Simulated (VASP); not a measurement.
# GaAs: single point with PBE+D3(BJ)

System: GaAs, a slab with vacuum.

```
Ga As
1.0
     4.16100    0.00000    0.00000
    -2.08050    3.60353    0.00000
     0.00000    0.00000   28.00000
Ga As
1 1
Direct
  0.33333 0.66667 0.50000
  0.66667 0.33333 0.50000
```

```json
{"Program": "VASP 6.6.1", "Task": "single point", "Functional": "PBE", "Dispersion": "D3(BJ)", "Potentials or basis": "VASP PAW PBE potentials, release 64 (Ga_d, As)", "Cutoff": "400 eV", "k mesh": "9 × 9 × 1", "Occupations": "gaussian, width 0.02 eV", "Spin": "no spin polarisation"}
```

```json
{
  "Band gap on the k mesh": "zero (bands 9 and 10 overlap by 0.50 eV)",
  "Dispersion energy per atom": "-0.124 eV"
}
```

Levels at points of the mesh, in eV from the Fermi level:
```tsv
k point	band 6	band 7	band 8	band 9	band 10	band 11	band 12	band 13
(0.00, 0.00, 0.00)	-11.37	-1.94	-0.95	-0.95	-0.50	4.10	4.31	4.31
```

Run time: 110 s on 1 thread of AMD EPYC (Zen 3), on a shared host, peak memory 0.37 GiB.
